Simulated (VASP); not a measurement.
Crystal: AlN.

```
Al N
1.0
     1.49845   -4.28764    0.00000
     1.49845    4.28764    0.00000
     0.00000    0.00000    3.30961
Al N
2 2
Direct
  0.38685 0.61315 0.75000
  0.61315 0.38685 0.25000
  0.85650 0.14350 0.25000
  0.14350 0.85650 0.75000
```

- Program: VASP 6.6.1
- Task: relaxation of cell and atoms
- Functional: PBEsol
- Potentials or basis: VASP PAW PBE potentials, release 64 (Al, N_h)
- Cutoff: 1330 eV
- k mesh: 8 × 8 × 6
- Occupations: fermi-dirac, width 0.03 eV
- Spin: no spin polarisation

At the start: pressure -29.3 GPa; volume 10.63 Å³/atom.

Problem. Where does the relaxation end?

Solution. Over 28 steps the energy falls by 797.4 meV/atom and the volume is 10.35 Å³/atom (-2.6 %); space group Cmcm (No. 63, to 0.1 Å) before and after.

Step by step:
```csv
step,energy change (eV),largest force (eV/Å),pressure (GPa),volume (Å³)
1,0.0000,3.6770,-29.31,42.53
2,-1.9610,1.4424,29.50,31.57
3,-2.0374,1.3564,14.77,32.95
4,-2.6325,1.4356,18.94,33.33
5,-2.6381,1.2930,18.24,33.32
6,-2.9309,1.0627,-7.97,38.03
7,-2.9339,1.0787,-5.93,37.53
8,-3.0936,0.5013,0.92,37.72
9,-3.1038,0.5557,3.46,37.76
10,-3.1526,0.4202,0.33,38.98
11,-3.1647,0.3156,-1.62,39.94
12,-3.1827,0.1752,1.48,40.44
13,-3.1842,0.0687,0.79,40.33
14,-3.1873,0.0596,0.13,40.76
15,-3.1877,0.1186,-0.24,41.01
16,-3.1887,0.0407,0.25,41.13
17,-3.1887,0.0534,0.16,41.11
18,-3.1891,0.0500,-0.06,41.23
19,-3.1891,0.0427,-0.01,41.21
20,-3.1893,0.0149,0.04,41.23
21,-3.1893,0.0069,0.06,41.24
22,-3.1894,0.0081,0.05,41.28
23,-3.1894,0.0169,0.05,41.30
24,-3.1894,0.0134,-0.02,41.34
25,-3.1894,0.0116,-0.04,41.36
26,-3.1895,0.0122,0.02,41.38
27,-3.1895,0.0136,0.04,41.39
28,-3.1895,0.0083,0.01,41.41
```

Final structure:
```cif
data_structure
_symmetry_space_group_name_H-M 'P 1'
_symmetry_Int_Tables_number 1
_cell_length_a 5.6352
_cell_length_b 5.6352
_cell_length_c 2.7593
_cell_angle_alpha 90.000
_cell_angle_beta 90.000
_cell_angle_gamma 151.795
_cell_volume 41.41
loop_
_atom_site_label
_atom_site_type_symbol
_atom_site_fract_x
_atom_site_fract_y
_atom_site_fract_z
_atom_site_occupancy
Al1 Al 0.34218 0.65782 0.75000 1
Al2 Al 0.65782 0.34218 0.25000 1
N1 N 0.84889 0.15111 0.25000 1
N2 N 0.15111 0.84889 0.75000 1
```

Caveat: a cell axis changed by over 15 % at a fixed basis, so the end point is rough; the PAW data sets were made with another functional, which shifts forces and pressure a little.

The PBEsol cell relaxation behind this (4 atoms in its input) took 44 min on one MPI rank of Intel Xeon Platinum 8488C (Sapphire Rapids). The command was `mpirun -np 1 vasp_std > vasp.out`. The host was shared, so the time is rough.
